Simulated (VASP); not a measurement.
# Cl (Cmce) in VASP: further runs, part 2 of 2

VASP 6.6.1. The steps go on from the part before.

## Step 3: Relaxation of cell and atoms, PBEsol

This run uses another cell than the first one, of 27.12 Å³/atom.

INCAR reads:

```
SYSTEM = Cl
ALGO = Normal ; EDIFF = 1E-6
EDIFFG = -0.005 ; ENCUT = 600
GGA = PS ; IBRION = 2
ISIF = 3 ; ISMEAR = 0
LASPH = .True. ; LCHARG = .False.
LREAL = .False. ; LWAVE = .False.
NELM = 60 ; NSW = 70
PREC = Accurate ; SIGMA = 0.02
```

KPOINTS reads:

```
k-points
0
Gamma
  8 8 4
  0 0 0
```

POSCAR reads:

```
Cl
1.0
    3.2922195250     -2.0343234529      0.0000000000
    3.2922195250      2.0343234529      0.0000000000
    0.0000000000      0.0000000000      8.0987698865
Cl
4
Direct
    0.8756465304      0.1243534696      0.1088043941
    0.6243534696      0.3756465304      0.6088043941
    0.1243534696      0.8756465304      0.8911956059
    0.3756465304      0.6243534696      0.3911956059
```

Potentials or basis: VASP PAW PBE potentials, release 64 (Cl).

The run is started by

```
> cat potpaw_PBE.64/Cl/POTCAR > POTCAR
> mpirun -np 1 vasp_std > vasp.out
```

OUTCAR:

```text
SYSTEM = Cl
   EDIFF = 1E-6
   EDIFFG = -0.005
   ENCUT = 600
   GGA = PS
   IBRION = 2
   ISIF = 3
   ISMEAR = 0
   LASPH = .True.
   LREAL = .False.
   NELM = 60
   NSW = 70
   PREC = Accurate

 ion  position               nearest neighbor table
   1  0.876  0.124  0.109-   3 2.03
   2  0.624  0.376  0.609-   4 2.03
   3  0.124  0.876  0.891-   1 2.03
   4  0.376  0.624  0.391-   2 2.03

  LATTYP: Found a base centered orthorhombic cell.
 ALAT       =     4.0686469058
 B/A-ratio  =     1.6183363173
 C/A-ratio  =     1.9905315143

  Lattice vectors:

 A1 = (  -3.2922195250,  -2.0343234529,   0.0000000000)
 A2 = (   3.2922195250,  -2.0343234529,   0.0000000000)
 A3 = (   0.0000000000,   0.0000000000,   8.0987698865)

Analysis of symmetry for initial positions (statically):
=====================================================================
 Subroutine PRICEL returns:
 Original cell was already a primitive cell.

 Routine SETGRP: Setting up the symmetry group for a
 base centered orthorhombic supercell.

 Subroutine GETGRP returns: Found  8 space group operations
 (whereof  4 operations were pure point group operations)
[... 181 lines left out ...]
  external PRESSURE =      -9.0455785 kB  Pullay stress =       0.0000000 kB
[... 95 lines left out ...]
  FREE ENERGIE OF THE ION-ELECTRON SYSTEM (eV)
  ---------------------------------------------------
  free  energy   TOTEN  =        -8.0533903560 eV

  energy  without entropy=       -8.0533903560  energy(sigma->0) =       -8.05339036

[... ionic steps 4 to 39 ...]

--------------------------------------- Ionic step       40  -------------------------------------------

 number of electron      28.0000006 magnetization

------------------------ aborting loop because EDIFF is reached ----------------------------------------
[... 71 lines left out ...]
--------------------------------------- Ionic step       42  -------------------------------------------

 number of electron      28.0000005 magnetization

 Free energy of the ion-electron system (eV)
  ---------------------------------------------------
  ext. energy  EPLUGINS =         0.00000000
  ---------------------------------------------------
  free energy    TOTEN  =        -8.06198145 eV

  energy without entropy =       -8.06198145  energy(sigma->0) =       -8.06198145

 E-fermi :   0.1980     XC(G=0):  -8.2274

 val. band max:        0.0910944199   @ k =   0.0000   0.0000   0.0000
 cond. band min:       2.2190394212   @ k =   0.0000   0.0000   0.0000
 fundamental gap:      2.1279450013
 Fermi energy:         0.1979825579

 k-point     1 :       0.0000    0.0000    0.0000
  band No.  band energies     occupation
      1     -16.8681      2.00000
      2     -16.4454      2.00000
      3     -13.1332      2.00000
      4     -11.9636      2.00000
      5      -5.9171      2.00000
      6      -4.2581      2.00000
[... 481 lines left out ...]
      5      -5.7051      2.00000
      6      -4.8675      2.00000
[... 10 lines left out ...]
     17       7.5465      0.00000
     18       7.9462      0.00000

 [... further k-points ...]
[... 5 lines left out ...]
  --------------------------------------------------------------------------------------
  -------------------------------------------------------------------------------------
  Total       -0.0007019      0.0016091     -0.0080885      0.0000000      0.0000000      0.0000000
  in kB       -0.0104112      0.0238687     -0.1199833      0.0000000      0.0000000      0.0000000
  external PRESSURE =      -0.0355086 kB  Pullay stress =       0.0000000 kB
[... 19 lines left out ...]
  FREE ENERGIE OF THE ION-ELECTRON SYSTEM (eV)
  ---------------------------------------------------
  free  energy   TOTEN  =        -8.0619814502 eV

  energy  without entropy=       -8.0619814502  energy(sigma->0) =       -8.06198145

 reached required accuracy - stopping structural energy minimisation
```

OSZICAR:

```text
N       E                     dE             d eps       ncg     rms          rms(c)
DAV:   1     0.205351432982E+03    0.20535E+03   -0.13442E+04  2268   0.149E+03
DAV:   2     0.631146862236E+01   -0.19904E+03   -0.19520E+03  3390   0.242E+02
DAV:   3    -0.834063367984E+01   -0.14652E+02   -0.14615E+02  2758   0.790E+01
[... 307 lines left out ...]
DAV:   1    -0.806238197291E+01   -0.40744E-03   -0.33022E-02  2268   0.114E+00    0.106E-01
DAV:   2    -0.806212236809E+01    0.25960E-03   -0.54698E-04  2676   0.185E-01    0.561E-02
DAV:   3    -0.806198083428E+01    0.14153E-03   -0.27093E-04  2444   0.106E-01    0.128E-02
DAV:   4    -0.806198141628E+01   -0.58199E-06   -0.13875E-05  2726   0.268E-02    0.851E-03
DAV:   5    -0.806198145015E+01   -0.33875E-07   -0.11694E-06  1326   0.815E-03
  42 F= -.80619815E+01 E0= -.80619815E+01  d E =-.223387E-04
```

Run time: 27 min. Hardware: 1 thread of Intel Xeon 6975P-C, shared host; peak memory 0.32 GiB.

What came out:

| Item | Value |
| --- | --- |
| Free energy | -8.0620 eV |
| Relaxed volume | 27.00 Å³/atom |
| Relaxed cell | a = 3.956 Å, b = 3.956 Å, c = 8.044 Å, α = 90.00°, β = 90.00°, γ = 59.09° |
| Space group after relaxing (to 0.1 Å) | Cmce (No. 64) |
| Energy gained by relaxing | 4.2 meV/atom |
| Ionic steps | 42 |
| Pressure after relaxing | 0.0 GPa |
| Largest force after relaxing | 0.005 eV/Å |
| Band gap on the k mesh | 2.13 eV |

Forces in eV/Å, atoms in the order of the input:
```
Cl   0.000  0.002  0.004
Cl   0.000 -0.002  0.004
Cl   0.000 -0.002 -0.004
Cl   0.000  0.002 -0.004
```

The path:
```
step  energy change (eV)  largest force (eV/Å)  pressure (GPa)  volume (Å³)
   1              0.0000                0.2554           -0.90       108.48
   3             -0.0082                0.0650           -0.08       107.49
   5             -0.0123                0.0272           -0.02       106.45
   7             -0.0137                0.0206            0.08       105.53
   9             -0.0145                0.0976           -0.20       106.22
  11             -0.0149                0.0910           -0.19       106.31
  13             -0.0160                0.0629           -0.13       106.72
  15             -0.0162                0.0460           -0.09       106.99
  17             -0.0163                0.0147            0.03       106.79
  19             -0.0163                0.0178            0.00       106.84
  21             -0.0163                0.0141            0.02       106.80
  23             -0.0164                0.0128            0.03       106.84
  25             -0.0165                0.0180           -0.01       107.01
  27             -0.0165                0.0006            0.04       107.04
  29             -0.0166                0.0024            0.02       107.21
  31             -0.0166                0.0066           -0.01       107.58
  33             -0.0166                0.0110            0.02       107.63
  35             -0.0167                0.0073            0.01       107.76
  37             -0.0167                0.0058           -0.01       107.96
  39             -0.0167                0.0129            0.01       107.96
  41             -0.0167                0.0097            0.00       107.98
  42             -0.0167                0.0046            0.00       108.01
```

Final structure:
```
CELL_PARAMETERS angstrom
3.44178 -1.95070 0.00000
3.44178 1.95070 0.00000
0.00000 0.00000 8.04369
ATOMIC_POSITIONS crystal
Cl 0.87564 0.12436 0.11014
Cl 0.62436 0.37564 0.61014
Cl 0.12436 0.87564 0.88986
Cl 0.37564 0.62436 0.38986
```

Caveat: this functional lacks dispersion, which holds the molecules together, so the pressure and a relaxed volume are unreliable; the PAW data sets were made with another functional, which shifts forces and pressure a little. A k mesh can miss the band edges.
